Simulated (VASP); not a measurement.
A run of VASP 6.6.1:

Contents of INCAR:

```
SYSTEM = PbSeS
PREC = Accurate ; ENCUT = 500
EDIFF = 1E-7 ; ISMEAR = -1
SIGMA = 0.02 ; LREAL = .False.
LASPH = .True. ; NELM = 120
ALGO = Normal ; ISIF = 3
LWAVE = .False. ; LCHARG = .False.
LDIPOL = .True. ; IDIPOL = 3
DIPOL = 0.5 0.5 0.500 ; GGA = PE
IBRION = 2 ; NSW = 80
EDIFFG = -0.005 ; GGA_COMPAT = .False.
NELMIN = 4 ; NELMDL = -8
LATTICE_CONSTRAINTS = .TRUE. .TRUE. .FALSE.
```

Contents of KPOINTS:

```
Automatic mesh
0
Gamma
  12 12 1
  0 0 0
```

File POSCAR:

```
PbSeS
1.0
    3.8955136900      0.0000000000      0.0000000000
   -1.9477568450      3.3736138163      0.0000000000
    0.0000000000      0.0000000000     18.0000000000
Pb S Se
1 1 1
Direct
    0.0000000000      0.0000000000      0.5000000000
    0.3333333333      0.6666666667      0.5879386306
    0.6666666667      0.3333333333      0.4120613694
```

Potentials or basis: VASP PAW PBE potentials, release 64 (Pb_d, S, Se).

Run with:

```console
$ cat potpaw_PBE.64/Pb_d/POTCAR potpaw_PBE.64/S/POTCAR potpaw_PBE.64/Se/POTCAR > POTCAR
$ mpirun -np 1 vasp_std > vasp.out
```

Hardware: 1 thread of Intel(R) Xeon(R) 6975P-C (Granite Rapids) (shared host).

Q: Estimate the wall time of this run.

A: It took 4.4 min on 1 thread of Intel(R) Xeon(R) 6975P-C (Granite Rapids), with other jobs on the host, peak memory 0.4 GiB. Counts: scf iterations 102, k points 19, ion steps 8.
